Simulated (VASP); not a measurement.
# S: single point with PBEsol

Crystal: S.

```
S
1.0
     5.67805    0.00000    0.00000
     0.00000    5.67805    0.00000
     0.00000    0.00000    2.94962
S
4
Direct
  0.88339 0.88339 0.50000
  0.11661 0.11661 0.50000
  0.38339 0.61661 0.00000
  0.61661 0.38339 0.00000
```

- Program: VASP 6.6.1
- Task: single point
- Functional: PBEsol
- Potentials or basis: VASP PAW PBE potentials, release 64 (S)
- Cutoff: 500 eV
- k mesh: 4 × 4 × 6
- Occupations: gaussian, width 0.1 eV
- Spin: no spin polarisation
- Dipole correction: no
- Further INCAR settings: ALGO = Normal; EDIFF = 1e-06; NBANDS = 20

* Pressure: -0.6 GPa
* Largest force: 0.522 eV/Å
* Band gap on the k mesh: zero (bands 12 and 13 overlap by 2.03 eV)

Forces on the atoms (eV/Å):
```
S   -0.369 -0.369  0.000
S    0.369  0.369  0.000
S   -0.369  0.369  0.000
S    0.369 -0.369  0.000
```

Stress tensor (GPa, compression positive):
```
 0.29  0.00  0.00
 0.00  0.29  0.00
 0.00  0.00 -2.52
```

Levels at points of the mesh, in eV from the Fermi level:
```csv
k point,band 9,band 10,band 11,band 12,band 13,band 14,band 15,band 16
"(0.00, 0.00, 0.00)",-2.58,-1.32,-0.82,0.79,2.61,2.61,4.55,4.55
"(0.50, 0.00, 0.00)",-1.08,-1.08,-0.85,-0.85,2.62,2.62,3.18,3.18
"(0.50, 0.50, 0.00)",-1.07,-1.07,-0.55,-0.55,2.57,2.57,4.30,4.30
"(0.00, 0.00, 0.50)",-3.71,-3.71,-2.01,-2.01,-0.08,-0.08,3.82,3.82
"(0.50, 0.00, 0.50)",-3.46,-3.46,-2.45,-2.45,0.30,0.30,5.14,5.14
"(0.50, 0.50, 0.50)",-4.06,-4.06,-1.71,-1.71,0.50,0.50,3.85,3.85
```

Wall time 45 s on 1 thread of Intel(R) Xeon(R) Platinum 8259CL CPU @ 2.50GHz (Skylake/Cascade Lake), on a shared host, peak memory 0.19 GiB.

Caveat: this functional lacks dispersion, which holds the molecules together, so the pressure and a relaxed volume are unreliable; the PAW data sets were made with another functional, which shifts forces and pressure a little.
